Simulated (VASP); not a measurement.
# MoSe (Fm-3m) in VASP: electric field gradients with PBE

Aim: the electric field gradients of MoSe with PBE.

Everything below comes from runs of VASP 6.6.1. Logs are shortened: lines on timing, memory, paths and dates and some standing lists are left out, and cuts for length are marked.

### 1 The cell of the first run

Symmetry: Fm-3m, No. 225, cubic system. Conventional cell: a = 5.786 Å, b = 5.786 Å, c = 5.786 Å, α = 90.00°, β = 90.00°, γ = 90.00°. Within 3.8 Å of Mo (site symmetry m-3m) lie 6 Se at 2.89 Å. Within 3.8 Å of Se (site symmetry m-3m) lie 6 Mo at 2.89 Å.

### 2 Electric field gradients, PBE

INCAR

```
SYSTEM = MoSe
ALGO = Normal
EDIFF = 1E-8
ENCUT = 400
GGA = PE
GGA_COMPAT = .FALSE.
ISIF = 2
ISMEAR = -1
LASPH = .TRUE.
LCHARG = .FALSE.
LEFG = .TRUE.
LREAL = .FALSE.
LWAVE = .FALSE.
NBANDS = 17
NELM = 120
PREC = Accurate
SIGMA = 0.05
```

KPOINTS

```
k-points
0
G
  8 8 8
  0 0 0
```

POSCAR

```
MoSe
1.0
    0.0000000000      2.8928795100      2.8928795100
    2.8928795100      0.0000000000      2.8928795100
    2.8928795100      2.8928795100      0.0000000000
Mo Se
1 1
Direct
    0.0000000000      0.0000000000      0.0000000000
    0.5000000000      0.5000000000      0.5000000000
```

Potentials or basis: VASP PAW PBE potentials, release 64 (Mo_sv, Se).

Launch:

```sh
cat potpaw_PBE.64/Mo_sv/POTCAR potpaw_PBE.64/Se/POTCAR > POTCAR
mpirun -np 1 vasp_std > vasp.out
```

OUTCAR:

```text
SYSTEM = MoSe
   EDIFF = 1E-8
   ENCUT = 400
   GGA = PE
   ISIF = 2
   ISMEAR = -1
   LASPH = .TRUE.
   LREAL = .FALSE.
   NELM = 120
   PREC = Accurate

 ion  position               nearest neighbor table
   1  0.000  0.000  0.000-   2 2.89   2 2.89   2 2.89   2 2.89   2 2.89   2 2.89
   2  0.500  0.500  0.500-   1 2.89   1 2.89   1 2.89   1 2.89   1 2.89   1 2.89

  LATTYP: Found a face centered cubic cell.
 ALAT       =     5.7857590200

  Lattice vectors:

 A1 = (   0.0000000000,   2.8928795100,   2.8928795100)
 A2 = (   2.8928795100,   0.0000000000,   2.8928795100)
 A3 = (   2.8928795100,   2.8928795100,   0.0000000000)

Analysis of symmetry for initial positions (statically):
=====================================================================
 Subroutine PRICEL returns:
 Original cell was already a primitive cell.

 Routine SETGRP: Setting up the symmetry group for a
 face centered cubic supercell.

 Subroutine GETGRP returns: Found 48 space group operations
 (whereof 48 operations were pure point group operations)
 out of a pool of 48 trial point group operations.

The static configuration has the point symmetry O_h .

Analysis of symmetry for dynamics (positions and initial velocities):
=====================================================================
 Subroutine PRICEL returns:
 Original cell was already a primitive cell.

 Routine SETGRP: Setting up the symmetry group for a
 face centered cubic supercell.

 Subroutine GETGRP returns: Found 48 space group operations
 (whereof 48 operations were pure point group operations)
 out of a pool of 48 trial point group operations.

The dynamic configuration has the point symmetry O_h .

 Subroutine INISYM returns: Found 48 space group operations
 (whereof 48 operations are pure point group operations),
 and found     1 'primitive' translations

----------------------------------------------------------------------------------------

                                     Primitive cell

  volume of cell :      48.4196

  direct lattice vectors                    reciprocal lattice vectors
     0.000000000  2.892879510  2.892879510    -0.172838170  0.172838170  0.172838170
     2.892879510  0.000000000  2.892879510     0.172838170 -0.172838170  0.172838170
     2.892879510  2.892879510  0.000000000     0.172838170  0.172838170 -0.172838170

  length of vectors
     4.091149437  4.091149437  4.091149437     0.299364492  0.299364492  0.299364492

  position of ions in fractional coordinates (direct lattice)
     0.000000000  0.000000000  0.000000000
     0.500000000  0.500000000  0.500000000

  ion indices of the primitive-cell ions
   primitive index   ion index
                 1           1
                 2           2

----------------------------------------------------------------------------------------

 KPOINTS: k-points

Automatic generation of k-mesh.
 Grid dimensions read from file:
 generate k-points for:    8    8    8

 Generating k-lattice:

  Cartesian coordinates                     Fractional coordinates (reciprocal lattice)
    -0.021604771  0.021604771  0.021604771     0.125000000  0.000000000  0.000000000
     0.021604771 -0.021604771  0.021604771     0.000000000  0.125000000  0.000000000
     0.021604771  0.021604771 -0.021604771     0.000000000  0.000000000  0.125000000

  Length of vectors
     0.037420561  0.037420561  0.037420561

  Shift w.r.t. Gamma in fractional coordinates (k-lattice)
     0.000000000  0.000000000  0.000000000

 Subroutine IBZKPT returns following result:
 ===========================================

 Found     29 irreducible k-points:

 Following reciprocal coordinates:
            Coordinates               Weight
  0.000000  0.000000  0.000000      1.000000
  0.125000  0.000000  0.000000      8.000000
  0.250000  0.000000  0.000000      8.000000
  0.375000  0.000000  0.000000      8.000000
  0.500000  0.000000  0.000000      4.000000
  0.125000  0.125000  0.000000      6.000000
[... 16 lines left out ...]
  0.500000  0.250000  0.125000     48.000000
 -0.375000  0.250000  0.125000     24.000000
 [... further k-points ...]
   k-points           NKPTS =     29   k-points in BZ     NKDIM =     29   number of bands    NBANDS=     17
   number of dos      NEDOS =    301   number of ions     NIONS =      2
   total plane-waves  NPLWV =  21952
   dimension x,y,z NGX =    28 NGY =   28 NGZ =   28
   dimension x,y,z NGXF=    56 NGYF=   56 NGZF=   56
   ions per type =               1   1
   NGX,Y,Z   is equivalent  to a cutoff of  11.38, 11.38, 11.38 a.u.
   NGXF,Y,Z  is equivalent  to a cutoff of  22.76, 22.76, 22.76 a.u.
 SYSTEM =  MoSe
   PREC   = accura    normal or accurate (medium, high low for compatibility)
   ISTART =      0    job   : 0-new  1-cont  2-samecut
   ICHARG =      2    charge: 1-file 2-atom 10-const
   ISPIN  =      1    spin polarized calculation?
   LNONCOLLINEAR =      F non collinear calculations
   LSORBIT =      F    spin-orbit coupling
   LASPH  =      T    aspherical Exc in radial PAW
   ENCUT  =  400.0 eV  29.40 Ry    5.42 a.u.   6.67  6.67  6.67*2*pi/ulx,y,z
   NELM   =    120;   NELMIN=  2; NELMDL= -5     # of ELM steps
   EDIFF  = 0.1E-07   stopping-criterion for ELM
   LREAL  =      F    real-space projection
   EDIFFG = 0.1E-06   stopping-criterion for IOM
   NSW    =      0    number of steps for IOM
   IBRION =     -1    ionic relax: 0-MD 1-quasi-New 2-CG
   NFREE  =      0    steps in history (QN), initial steepest desc. (CG)
   ISIF   =      2    stress and relaxation
   ISYM   =      2    0-nonsym 1-usesym 2-fastsym
   POTIM  = 0.5000    time-step for ionic-motion
   TEBEG  =    0.0;   TEEND  =   0.0 temperature during run
   PSTRESS=    0.0 pullay stress
   NELECT =      20.0000    total number of electrons
   NUPDOWN=      -1.0000    fix difference up-down
   EMIN   =  10.00;   EMAX   =-10.00  energy-range for DOS
   EFERMI =   0.00;   METHOD = LEGACY
   ISMEAR =    -1;   SIGMA  =   0.05  broadening in eV -4-tet -1-fermi 0-gaus
   EFERMI_NEDOS =   21; number of points for ismear=-14 and -15
   IALGO  =     38    algorithm
   IMIX   =      4    mixing-type and parameters
     AMIX     =   0.40;   BMIX     =  1.00
     AMIX_MAG =   1.60;   BMIX_MAG =  1.00
  volume/ion in A,a.u.               =      24.21       163.38
  Fermi-wavevector in a.u.,A,eV,Ry     =   1.219208  2.303969 20.224628  1.486468
  Thomas-Fermi vector in A             =   2.354468
   LORBIT       =      0    0 simple, 1 ext, 2 COOP (PROOUT), +10 PAW based schemes
   GGA     = PE    functional components
   LHFCALC =     F    Hartree Fock is set to
   AEXX    =    0.0000 exact exchange contribution
   IVDW    =     0    specifies the selected vdW correction
   LEPSILON=     F    determine dielectric tensor
   LRPA    =     F    only Hartree local field effects (RPA)
 non-spin polarized calculation
  energy-cutoff  :      400.00
  volume of cell :       48.42
 maximum number of plane-waves:       894
   NGX = 13   NGY = 13   NGZ = 13

 number of electron      20.0000002 magnetization

 Free energy of the ion-electron system (eV)
  ---------------------------------------------------
  ext. energy  EPLUGINS =         0.00000000
  ---------------------------------------------------
  free energy    TOTEN  =       -12.20743835 eV

  energy without entropy =      -12.15977171  energy(sigma->0) =      -12.18360503

 E-fermi :   5.8709     XC(G=0): -10.2562

 val. band max:        5.8498316372   @ k =   0.5000   0.0000   0.0000
 cond. band min:       5.8856176861   @ k =  -0.3750   0.3750   0.1250
 fundamental gap:      0.0357860489
 Fermi energy:         5.8708774309

 k-point     1 :       0.0000    0.0000    0.0000
  band No.  band energies     occupation
      1     -55.4383      2.00000
      2     -29.4971      2.00000
      3     -29.4971      2.00000
      4     -29.4971      2.00000
      5      -8.2644      2.00000
      6       3.9087      2.00000
[... 9 lines left out ...]
     16      15.9773      0.00000
     17      15.9773      0.00000

 k-point     2 :       0.1250    0.0000    0.0000
  band No.  band energies     occupation
      1     -55.4381      2.00000
      2     -29.5011      2.00000
      3     -29.4975      2.00000
      4     -29.4975      2.00000
      5      -8.1667      2.00000
      6       2.8393      2.00000
[... 9 lines left out ...]
     16      15.3800      0.00000
     17      15.3800      0.00000

 k-point     3 :       0.2500    0.0000    0.0000
  band No.  band energies     occupation
      1     -55.4376      2.00000
      2     -29.5102      2.00000
      3     -29.4987      2.00000
      4     -29.4987      2.00000
      5      -7.9141      2.00000
      6       1.4084      2.00000
[... 9 lines left out ...]
     16      13.8226      0.00000
     17      13.8226      0.00000

 k-point     4 :       0.3750    0.0000    0.0000
  band No.  band energies     occupation
      1     -55.4372      2.00000
      2     -29.5196      2.00000
      3     -29.4995      2.00000
      4     -29.4995      2.00000
      5      -7.6319      2.00000
      6       0.3623      2.00000
[... 9 lines left out ...]
     16      12.3691      0.00000
     17      13.1312      0.00000

 k-point     5 :       0.5000    0.0000    0.0000
  band No.  band energies     occupation
      1     -55.4370      2.00000
      2     -29.5237      2.00000
      3     -29.5000      2.00000
      4     -29.5000      2.00000
      5      -7.5039      2.00000
      6      -0.0255      2.00000
[... 9 lines left out ...]
     16      11.6999      0.00000
     17      13.8610      0.00000

 k-point     6 :       0.1250    0.1250    0.0000
  band No.  band energies     occupation
      1     -55.4380      2.00000
      2     -29.5008      2.00000
      3     -29.4984      2.00000
      4     -29.4984      2.00000
      5      -8.1391      2.00000
      6       2.3843      2.00000
[... 9 lines left out ...]
     16      14.8197      0.00000
     17      15.0565      0.00000
[... 281 lines left out ...]
 k-point    21 :       0.5000    0.5000    0.0000
  band No.  band energies     occupation
      1     -55.4366      2.00000
      2     -29.5203      2.00000
      3     -29.5067      2.00000
      4     -29.5067      2.00000
      5      -7.5850      2.00000
      6       1.0750      2.00000
[... 9 lines left out ...]
     16      14.4757      0.00000
     17      16.7806      0.00000

 k-point    22 :       0.3750    0.2500    0.1250
  band No.  band energies     occupation
      1     -55.4373      2.00000
      2     -29.5120      2.00000
      3     -29.5035      2.00000
      4     -29.5000      2.00000
      5      -7.7732      2.00000
      6       0.9922      2.00000
[... 9 lines left out ...]
     16      12.9425      0.00000
     17      14.2787      0.00000

 k-point    23 :       0.5000    0.2500    0.1250
  band No.  band energies     occupation
      1     -55.4370      2.00000
      2     -29.5173      2.00000
      3     -29.5059      2.00000
      4     -29.5014      2.00000
      5      -7.5833      2.00000
      6       0.6258      2.00000
[... 9 lines left out ...]
     16      12.9038      0.00000
     17      13.9375      0.00000

 k-point    24 :      -0.3750    0.2500    0.1250
  band No.  band energies     occupation
      1     -55.4368      2.00000
      2     -29.5197      2.00000
      3     -29.5066      2.00000
      4     -29.5024      2.00000
      5      -7.5006      2.00000
      6       0.4903      2.00000
[... 9 lines left out ...]
     16      13.2161      0.00000
     17      13.4559      0.00000

 [... further k-points ...]

------------------------ aborting loop because EDIFF is reached ----------------------------------------

  FORCE on cell =-STRESS in cart. coord.  units (eV):
  Direction    XX          YY          ZZ          XY          YZ          ZX
  --------------------------------------------------------------------------------------
  -------------------------------------------------------------------------------------
  Total       -6.2234979     -6.2234979     -6.2234979      0.0000000      0.0000000      0.0000000
  in kB     -205.9321245   -205.9321245   -205.9321245      0.0000000      0.0000000      0.0000000
  external PRESSURE =    -205.9321245 kB  Pullay stress =       0.0000000 kB

 VOLUME and BASIS-vectors are now :
 -----------------------------------------------------------------------------
  energy-cutoff  :      400.00
  volume of cell :       48.42
      direct lattice vectors                 reciprocal lattice vectors
     0.000000000  2.892879510  2.892879510    -0.172838170  0.172838170  0.172838170
     2.892879510  0.000000000  2.892879510     0.172838170 -0.172838170  0.172838170
     2.892879510  2.892879510  0.000000000     0.172838170  0.172838170 -0.172838170

 POSITION                                       TOTAL-FORCE (eV/Angst)
 -----------------------------------------------------------------------------------
      0.00000      0.00000      0.00000        -0.000000      0.000000     -0.000000
      2.89288      2.89288      2.89288         0.000000     -0.000000      0.000000
 -----------------------------------------------------------------------------------
    total drift:                               -0.000000      0.000000      0.000000

  FREE ENERGIE OF THE ION-ELECTRON SYSTEM (eV)
  ---------------------------------------------------
  free  energy   TOTEN  =       -12.2074383540 eV

  energy  without entropy=      -12.1597717092  energy(sigma->0) =      -12.18360503

 Electric field gradients (V/A^2)
---------------------------------------------------------------------
 ion       V_xx      V_yy      V_zz      V_xy      V_xz      V_yz
---------------------------------------------------------------------
   1       0.000    -0.000     0.000     0.001     0.001     0.001
   2       0.000     0.000    -0.000    -0.000    -0.000    -0.000
---------------------------------------------------------------------

 Electric field gradients after diagonalization (V/A^2)
 (convention: |V_zz| > |V_xx| > |V_yy|)
----------------------------------------------------------------------
 ion       V_xx      V_yy      V_zz     asymmetry (V_yy - V_xx)/ V_zz
----------------------------------------------------------------------
   1      -0.001    -0.001     0.002       0.000
   2       0.000     0.000    -0.001       0.000
----------------------------------------------------------------------

           NMR quadrupolar parameters

 Cq : quadrupolar parameter    Cq=e*Q*V_zz/h
 eta: asymmetry parameters     (V_yy - V_xx)/ V_zz
 Q  : nuclear electric quadrupole moment in mb (millibarn)
----------------------------------------------------------------------
 ion       Cq(MHz)       eta       Q (mb)
----------------------------------------------------------------------
   1       0.000       0.000       1.000
   2      -0.000       0.000       1.000
----------------------------------------------------------------------
```

Wall time 21 s (1 thread of Intel Xeon 8481C, shared host); peak memory 0.16 GiB.

Results:

```yaml
Free_energy: -12.2074 eV
Pressure: -20.6 GPa
Band_gap_on_the_k_mesh: zero (bands 10 and 11 overlap by 1.21 eV)
Largest_electric_field_gradient_by_atom: under 0.05 V/Å² on every atom
```

Levels at points of the mesh, in eV from the Fermi level:
```csv
k point,band 8,band 9,band 10,band 11,band 12,band 13
"(0.00, 0.00, 0.00)",-1.96,-1.07,-1.07,-1.07,-0.89,-0.89
"(0.50, 0.00, 0.00)",-4.03,-0.02,-0.02,0.30,2.60,2.88
"(0.50, 0.50, 0.00)",-3.05,-2.03,-0.40,0.32,0.32,0.59
```

Caveat: the cell stands under tension.

The gap in the log of VASP goes by the Fermi energy; the results here count the filled bands.